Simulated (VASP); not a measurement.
# Re in VASP: notebook

Runs on Re. Level: PBE. Tasks: single point, relaxation of cell and atoms.

Program: VASP 6.6.1. These are calculated values, not measurements. Logs are shortened: lines on timing, memory, paths and dates and some standing lists are left out, and cuts for length are marked.

### 1 The cell of the first run

The typed cell holds 6 atoms: a = 4.971 Å, b = 4.971 Å, c = 4.971 Å, α = 109.80°, β = 109.80°, γ = 109.80°.

### 2 Single point, PBE

The input, INCAR:

```
  PREC = Accurate
  ENCUT = 520
  EDIFF = 1E-7
  ISMEAR = 0
  SIGMA = 0.1
  LREAL = F
  LASPH = T
  NELM = 100
  ALGO = Normal
  ISIF = 2
  LWAVE = F
  LCHARG = F
  GGA = PE
  NBANDS = 30
```

The input, KPOINTS:

```
Automatic mesh
0
Gamma
  6 6 6
```

The input, POSCAR:

```
Re
1.0
    4.0666239237      2.3478664170      1.6300827126
   -4.0666239237      2.3478664170      1.6300827126
    0.0000000000     -4.6957328341      1.6300827125
Re
6
Direct
    0.4368003654      0.2500188522      0.0631885325
    0.0631885325      0.4368003654      0.2500188522
    0.2500188522      0.0631885325      0.4368003654
    0.5631996346      0.7499811478      0.9368114675
    0.9368114675      0.5631996346      0.7499811478
    0.7499811478      0.9368114675      0.5631996346
```

Potentials or basis: VASP PAW PBE potentials, release 64 (Re).

On the command line:

```console
$ cat potpaw_PBE.64/Re/POTCAR > POTCAR
$ mpirun -np 1 vasp_std > vasp.out
```

OUTCAR:

```text
PREC = Accurate
   ENCUT = 520
   EDIFF = 1E-7
   ISMEAR = 0
   LREAL = F
   LASPH = T
   NELM = 100
   ISIF = 2
   GGA = PE

 ion  position               nearest neighbor table
   1  0.437  0.250  0.063-   2 2.63   3 2.63   3 2.63   2 2.63   4 2.69   4 2.69   6 2.88   5 2.88
                             5 2.88   6 2.88
   2  0.063  0.437  0.250-   3 2.63   1 2.63   1 2.63   3 2.63   5 2.69   5 2.69   6 2.88   4 2.88
                             4 2.88   6 2.88
   3  0.250  0.063  0.437-   2 2.63   1 2.63   1 2.63   2 2.63   6 2.69   6 2.69   5 2.88   4 2.88
                             4 2.88   5 2.88
   4  0.563  0.750  0.937-   5 2.63   6 2.63   6 2.63   5 2.63   1 2.69   1 2.69   3 2.88   2 2.88
                             2 2.88   3 2.88
   5  0.937  0.563  0.750-   6 2.63   4 2.63   4 2.63   6 2.63   2 2.69   2 2.69   3 2.88   1 2.88
                             1 2.88   3 2.88
   6  0.750  0.937  0.563-   5 2.63   4 2.63   4 2.63   5 2.63   3 2.69   3 2.69   2 2.88   1 2.88
                             1 2.88   2 2.88

  LATTYP: Found a trigonal (rhomboedric) cell.
 ALAT       =     4.9706213393
 COS(alpha) =    -0.3386796400

  Lattice vectors:

 A1 = (   4.0666239237,   2.3478664170,   1.6300827126)
 A2 = (  -4.0666239237,   2.3478664170,   1.6300827126)
 A3 = (   0.0000000000,  -4.6957328341,   1.6300827125)

Analysis of symmetry for initial positions (statically):
=====================================================================
 Subroutine PRICEL returns:
 Original cell was already a primitive cell.

 Routine SETGRP: Setting up the symmetry group for a
 trigonal (rhombohedral) supercell.

 Subroutine GETGRP returns: Found  6 space group operations
 (whereof  6 operations were pure point group operations)
 out of a pool of 12 trial point group operations.

The static configuration has the point symmetry S_6 .

Analysis of symmetry for dynamics (positions and initial velocities):
=====================================================================
 Subroutine PRICEL returns:
 Original cell was already a primitive cell.

 Routine SETGRP: Setting up the symmetry group for a
 trigonal (rhombohedral) supercell.

 Subroutine GETGRP returns: Found  6 space group operations
 (whereof  6 operations were pure point group operations)
 out of a pool of 12 trial point group operations.

The dynamic configuration has the point symmetry S_6 .

 Subroutine INISYM returns: Found  6 space group operations
 (whereof  6 operations are pure point group operations),
 and found     1 'primitive' translations

[... 105 lines left out ...]
   NSW    =      0    number of steps for IOM
   IBRION =     -1    ionic relax: 0-MD 1-quasi-New 2-CG
   NFREE  =      0    steps in history (QN), initial steepest desc. (CG)
   ISIF   =      2    stress and relaxation
   ISYM   =      2    0-nonsym 1-usesym 2-fastsym
   POTIM  = 0.5000    time-step for ionic-motion
   TEBEG  =    0.0;   TEEND  =   0.0 temperature during run
   PSTRESS=    0.0 pullay stress
   NELECT =      42.0000    total number of electrons
   NUPDOWN=      -1.0000    fix difference up-down
   EMIN   =  10.00;   EMAX   =-10.00  energy-range for DOS
   EFERMI =   0.00;   METHOD = LEGACY
   ISMEAR =     0;   SIGMA  =   0.10  broadening in eV -4-tet -1-fermi 0-gaus
   EFERMI_NEDOS =   21; number of points for ismear=-14 and -15
   IALGO  =     38    algorithm
   IMIX   =      4    mixing-type and parameters
     AMIX     =   0.40;   BMIX     =  1.00
     AMIX_MAG =   1.60;   BMIX_MAG =  1.00
  volume/ion in A,a.u.               =      15.56       105.03
  Fermi-wavevector in a.u.,A,eV,Ry     =   1.254301  2.370286 21.405658  1.573271
  Thomas-Fermi vector in A             =   2.388113
   LORBIT       =      0    0 simple, 1 ext, 2 COOP (PROOUT), +10 PAW based schemes
   GGA     = PE    functional components
   LHFCALC =     F    Hartree Fock is set to
   AEXX    =    0.0000 exact exchange contribution
   IVDW    =     0    specifies the selected vdW correction
   LEPSILON=     F    determine dielectric tensor
   LRPA    =     F    only Hartree local field effects (RPA)
 non-spin polarized calculation
 Gauss-broadening in eV      SIGMA  =   0.10
  energy-cutoff  :      520.00
  volume of cell :       93.38
 maximum number of plane-waves:      2533
 NGX is ok and might be reduce to    40

 number of electron      42.0000000 magnetization

 Free energy of the ion-electron system (eV)
  ---------------------------------------------------
  ext. energy  EPLUGINS =         0.00000000
  ---------------------------------------------------
  free energy    TOTEN  =       -71.72691312 eV

  energy without entropy =      -71.69635375  energy(sigma->0) =      -71.71163343

 E-fermi :   7.5842     XC(G=0): -13.3677

 val. band max:        7.5792670031   @ k =  -0.3333   0.1667   0.1667
 cond. band min:       7.5980324749   @ k =   0.5000   0.5000   0.1667
 fundamental gap:      0.0187654719
 Fermi energy:         7.5841530187

 k-point     1 :       0.0000    0.0000    0.0000
  band No.  band energies     occupation
      1      -2.2151      2.00000
      2       1.8074      2.00000
      3       2.6019      2.00000
      4       2.6019      2.00000
      5       3.2749      2.00000
      6       3.2749      2.00000
[... 781 lines left out ...]
     29      10.5413      0.00000
     30      10.7118      0.00000

 [... further k-points ...]

------------------------ aborting loop because EDIFF is reached ----------------------------------------

  FORCE on cell =-STRESS in cart. coord.  units (eV):
  Direction    XX          YY          ZZ          XY          YZ          ZX
  --------------------------------------------------------------------------------------
  -------------------------------------------------------------------------------------
  Total       -0.4654289     -0.4654289     -0.0941228     -0.0000000     -0.0000000      0.0000000
  in kB       -7.9853811     -7.9853811     -1.6148679     -0.0000000     -0.0000000      0.0000000
  external PRESSURE =      -5.8618767 kB  Pullay stress =       0.0000000 kB

 VOLUME and BASIS-vectors are now :
 -----------------------------------------------------------------------------
  energy-cutoff  :      520.00
  volume of cell :       93.38
      direct lattice vectors                 reciprocal lattice vectors
     4.066623924  2.347866417  1.630082713     0.122952112  0.070986435  0.204488601
    -4.066623924  2.347866417  1.630082713    -0.122952112  0.070986435  0.204488601
     0.000000000 -4.695732834  1.630082712     0.000000000 -0.141972870  0.204488601

 POSITION                                       TOTAL-FORCE (eV/Angst)
 -----------------------------------------------------------------------------------
      0.75957      1.31584      1.22257         0.001201      0.001159      0.000061
     -1.51934     -0.00011      1.22257        -0.001604      0.000461      0.000061
      0.75977     -1.31573      1.22257         0.000403     -0.001619      0.000061
     -0.75957     -1.31584      3.66767        -0.001201     -0.001159     -0.000061
      1.51934      0.00011      3.66767         0.001604     -0.000461     -0.000061
     -0.75977      1.31573      3.66767        -0.000403      0.001619     -0.000061
 -----------------------------------------------------------------------------------
    total drift:                               -0.000000      0.000000     -0.000000

  FREE ENERGIE OF THE ION-ELECTRON SYSTEM (eV)
  ---------------------------------------------------
  free  energy   TOTEN  =       -71.7269131186 eV

  energy  without entropy=      -71.6963537478  energy(sigma->0) =      -71.71163343
```

stdout:

```text
POSCAR found type information on POSCAR Re
 POSCAR found :  1 types and       6 ions
 scaLAPACK will be used
 LDA part: xc-table for (Slater+PW92), standard interpolation
 POSCAR, INCAR and KPOINTS ok, starting setup
 FFT: planning ... GRIDC
 FFT: planning ... GRID_SOFT
 FFT: planning ... GRID
 WAVECAR not read
 entering main loop
```

Wall time 83 s (1 thread of Intel Xeon 6975P-C (Granite Rapids), shared host); peak memory 0.27 GiB.

Results:

| Property | Result |
| --- | --- |
| Free energy | -71.7269 eV |
| Pressure | -0.6 GPa |
| Band gap on the k mesh | zero (bands 21 and 22 overlap by 0.92 eV) |

Caveat: spin-orbit coupling is left out, which moves the levels of the heavy elements.

### 3 Single point, PBE

The input, INCAR:

```
SYSTEM = Re
PREC     = Accurate       ! precision mode
ENCUT    = 520            ! plane-wave cutoff, eV
EDIFF    = 1E-7           ! SCF threshold, eV
ISMEAR   = 0              ! smearing method
SIGMA    = 0.1            ! smearing width, eV
LREAL    = .FALSE.        ! projectors in reciprocal space
LASPH    = .TRUE.         ! aspherical terms in the spheres
NELM     = 80             ! most SCF steps
ALGO     = Fast           ! electronic algorithm
ISIF     = 2              ! what is computed and relaxed
LWAVE    = .FALSE.        ! write WAVECAR
LCHARG   = .TRUE.         ! write CHGCAR
GGA      = PE             ! functional
LELF     = .TRUE.         ! ELF
LVHAR    = .TRUE.       
NBANDS   = 30             ! bands
```

The input, KPOINTS:

```
regular mesh
0
G
  9 9 9
  0 0 0
```

The input, POSCAR:

```
Re
1.0
    4.0677747584      2.3485308518      1.6288521741
   -4.0677747584      2.3485308518      1.6288521741
    0.0000000000     -4.6970617036      1.6288521740
Re
6
Direct
    0.4366507289      0.2500000000      0.0633492711
    0.0633492711      0.4366507289      0.2500000000
    0.2500000000      0.0633492711      0.4366507289
    0.5633492711      0.7500000000      0.9366507289
    0.9366507289      0.5633492711      0.7500000000
    0.7500000000      0.9366507289      0.5633492711
```

Potentials or basis: VASP PAW PBE potentials, release 64 (Re).

On the command line:

```console
$ cat potpaw_PBE.64/Re/POTCAR > POTCAR
$ mpirun -np 1 vasp_std > vasp.out
```

Run time: 6 min. Hardware: 1 thread of Intel Xeon 6975P-C (Granite Rapids), shared host; peak memory 0.36 GiB.

Results (log left out):

```
Free energy            : -71.7303 eV
Pressure               : -0.6 GPa
Band gap on the k mesh : zero (bands 21 and 22 overlap by 1.25 eV)
```

Stress tensor (GPa, compression positive):
```
-0.78  0.00  0.00
 0.00 -0.78  0.00
 0.00  0.00 -0.18
```

Levels at points of the mesh, in eV from the Fermi level:
```csv
k point,band 18,band 19,band 20,band 21,band 22,band 23,band 24,band 25
"(0.00, 0.00, 0.00)",-1.40,-1.20,-0.32,-0.32,0.55,0.74,0.74,0.95
```

Caveat: spin-orbit coupling is left out, which moves the levels of the heavy elements.

### 4 Relaxation of cell and atoms, PBE

The input, INCAR:

```
SYSTEM = Re
ALGO = Fast ; EDIFF = 1E-6
EDIFFG = -0.01 ; ENCUT = 600
GGA = PE ; IBRION = 2
ISIF = 3 ; ISMEAR = 0
LASPH = .True. ; LCHARG = .False.
LREAL = .False. ; LWAVE = .False.
NELM = 80 ; NSW = 100
PREC = Accurate ; SIGMA = 0.1
```

The input, KPOINTS:

```
k-points
0
Gamma
  9 9 9
  0 0 0
```

The input, POSCAR:

```
Re
1.0
    4.0666239237      2.3478664170      1.6300827126
   -4.0666239237      2.3478664170      1.6300827126
    0.0000000000     -4.6957328341      1.6300827126
Re
6
Direct
    0.4368059164      0.2500000000      0.0631940836
    0.0631940836      0.4368059164      0.2500000000
    0.2500000000      0.0631940836      0.4368059164
    0.5631940836      0.7500000000      0.9368059164
    0.9368059164      0.5631940836      0.7500000000
    0.7500000000      0.9368059164      0.5631940836
```

On the command line:

```console
$ cat potpaw_PBE.64/Re/POTCAR > POTCAR
$ mpirun -np 1 vasp_std > vasp.out
```

Wall time 19 min (1 thread of Intel Xeon 6975P-C (Granite Rapids), shared host); peak memory 0.39 GiB.

Results (log left out):

* Free energy: -71.7358 eV
* Relaxed volume: 15.54 Å³/atom
* Relaxed cell: a = 4.966 Å, b = 4.966 Å, c = 4.966 Å, α = 109.77°, β = 109.77°, γ = 109.77°
* Space group after relaxing (to 0.1 Å): R-3c (No. 167)
* Energy gained by relaxing: 0.4 meV/atom
* Ionic steps: 10
* Pressure after relaxing: 0.0 GPa
* Band gap on the k mesh: zero (bands 21 and 22 overlap by 1.27 eV)

Forces in eV/Å, atoms in the order of the input:
```
Re  -0.001 -0.002  0.000
Re   0.002  0.000  0.000
Re  -0.001  0.002  0.000
Re   0.001  0.002  0.000
Re  -0.002  0.000  0.000
Re   0.001 -0.002  0.000
```

Step by step:
```tsv
step	energy change (eV)	largest force (eV/Å)	pressure (GPa)	volume (Å³)
1	0.0000	0.0101	-0.50	93.38
2	0.0005	0.0078	1.92	92.73
3	-0.0025	0.0208	0.07	93.23
4	-0.0025	0.0206	0.04	93.22
5	-0.0018	0.0050	0.96	92.97
6	-0.0025	0.0211	0.12	93.21
7	-0.0025	0.0196	0.12	93.21
8	-0.0025	0.0200	0.11	93.22
9	-0.0025	0.0188	0.07	93.24
10	-0.0026	0.0024	0.05	93.23
```

Final structure:
```cif
data_structure
_symmetry_space_group_name_H-M 'P 1'
_symmetry_Int_Tables_number 1
_cell_length_a 4.9661
_cell_length_b 4.9661
_cell_length_c 4.9661
_cell_angle_alpha 109.769
_cell_angle_beta 109.769
_cell_angle_gamma 109.769
_cell_volume 93.23
loop_
_atom_site_label
_atom_site_type_symbol
_atom_site_fract_x
_atom_site_fract_y
_atom_site_fract_z
_atom_site_occupancy
Re1 Re 0.43672 0.25000 0.06328 1
Re2 Re 0.06328 0.43672 0.25000 1
Re3 Re 0.25000 0.06328 0.43672 1
Re4 Re 0.56328 0.75000 0.93672 1
Re5 Re 0.93672 0.56328 0.75000 1
Re6 Re 0.75000 0.93672 0.56328 1
```

Levels at points of the mesh, in eV from the Fermi level:
```csv
k point,band 17,band 18,band 19,band 20,band 21,band 22,band 23,band 24,band 25
"(0.00, 0.00, 0.00)",-1.61,-1.39,-1.23,-0.33,-0.33,0.55,0.73,0.73,0.96
```

Caveat: spin-orbit coupling is left out, which moves the levels of the heavy elements.

### 5 Overview

| task | cell | k mesh | cutoff (eV) | gap on the mesh (eV) | pressure (GPa) |
| --- | --- | --- | --- | --- | --- |
| single point | a = 4.971 Å, angles 109.8°, 6 atoms, atomic positions A | 6 × 6 × 6 | 520 | none | -0.6 |
| single point | a = 4.971 Å, angles 109.8°, 6 atoms, atomic positions B | 9 × 9 × 9 | 520 | none | -0.6 |
| relaxation of cell and atoms | relaxed from a = 4.971 Å, angles 109.8°, 6 atoms, atomic positions A | 9 × 9 × 9 | 600 | none | 0.0 |

Alike in all rows: level PBE; potentials or basis VASP PAW PBE potentials, release 64 (Re); no spin polarisation; smearing gaussian 0.1 eV.

Caveats: spin-orbit coupling is left out, which moves the levels of the heavy elements.

Absolute energies hang on the potentials; compare differences alone.
